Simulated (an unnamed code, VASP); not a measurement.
## Two plane-wave programs on ZnGe2N2

The input INCAR:

```
ALGO     = Normal         # electronic algorithm
EDIFF    = 1E-7           # SCF threshold, eV
EDIFFG   = -0.04          # ionic threshold
ENCUT    = 1330           # plane-wave cutoff, eV
GGA      = PE             # functional
GGA_COMPAT= F            
IBRION   = 2              # ionic algorithm
ISIF     = 3              # what is computed and relaxed
ISMEAR   = 0              # smearing method
LASPH    = T              # aspherical terms in the spheres
LCHARG   = F              # write CHGCAR
LREAL    = F              # projectors in reciprocal space
LWAVE    = F              # write WAVECAR
NELM     = 120            # most SCF steps
NELMIN   = 4            
NSW      = 90             # ionic steps
PREC     = Accurate       # precision mode
SIGMA    = 0.1            # smearing width, eV
```

KPOINTS

```
k-points
0
Gamma
  6 6 4
```

Contents of POSCAR:

```
ZnGe2N2
1.0
    3.9979020700      0.0000000000      0.0000000000
   -1.9989510300      3.4622847500      0.0000000000
    0.0000000000      0.0000000000      6.5396465100
Zn Ge N
1 2 2
Direct
    0.0000000000      0.0000000000      0.0000000000
    0.3333333300      0.6666666700      0.2436649900
    0.6666666700      0.3333333300      0.7563350100
    0.3333333300      0.6666666700      0.6347020300
    0.6666666700      0.3333333300      0.3652979700
```

Input for the unnamed code:

```yaml
crystal:
  lattice:
    - [3.99790207, 0.0, 0.0]
    - [-1.99895103, 3.46228475, 0.0]
    - [0.0, 0.0, 6.53964651]
  atoms:
    - { symbol: Zn, position: [0.0, 0.0, 0.0] }
    - { symbol: Ge, position: [0.33333333, 0.66666667, 0.24366499] }
    - { symbol: Ge, position: [0.66666667, 0.33333333, 0.75633501] }
    - { symbol: "N", position: [0.33333333, 0.66666667, 0.63470203] }
    - { symbol: "N", position: [0.66666667, 0.33333333, 0.36529797] }
basis:
  ecutwfc: 420
kpoints:
  mp_grid: { grid: [6, 6, 4] }
hamiltonian:
  xc: pbe
scf:
  occupations: { method: gaussian, width: 0.1 }
  lower_state_search: "off"
output:
  forces: true
  stress: true
  eigenvalues: true
relax:
  adjacent_minimum: "off"
  f_tol: 0.04
  max_steps: 70
  cell: { stress_tol: 0.4 }
```

Change from the starting cell: species swapped into the MgAl2Si2 type (P-3m1, No. 164).

Alike in both runs: task relaxation of cell and atoms; functional PBE; k mesh 6 × 6 × 4; occupations gaussian, width 0.1 eV; no spin polarisation.

|  | VASP | unnamed code |
| --- | --- | --- |
| version | VASP 6.6.1 | unnamed code |
| potentials or method | VASP PAW PBE potentials, release 64 (Zn, Ge_d, N_h) | scalar-relativistic, plane waves, PAW |
| plane-wave cutoff (eV) | 1330 | 420 |
| valence electrons in the cell | 50 | 50 |

```csv
,VASP,unnamed code,unnamed code less VASP
"gap on the k mesh at the Fermi level, each at its own relaxed structure (eV)",none,none,-
relaxed volume (Å³/atom),14.46,15.10,+0.642
relaxed length of the cell vector where the two differ most in proportion (Å),8.980,9.395,+0.4153
```

A gap of «none» marks a metal or a gap that the smearing closes.

Noted on VASP's run: the volume moved by over 15 %.

Run times:

|  | unnamed code | VASP |
| --- | --- | --- |
| wall time | 75 s | not given |
| run on | 1 thread | 1 core |
| processor | Intel Xeon Platinum 8488C (Sapphire Rapids) | AMD EPYC 9R45 (Zen 5) |
| launch command | `dft run input.yaml --threads 1 --pin off --max-ram 2560MiB --backend cpu --events-out ev --progress --plain --runs-dir out` | `mpirun -np 1 vasp_std > vasp.out` |

Each run was timed once on a shared host, so it is rough. The unnamed code's time covers its whole relaxation, of 26 steps. The unnamed code was a development build.
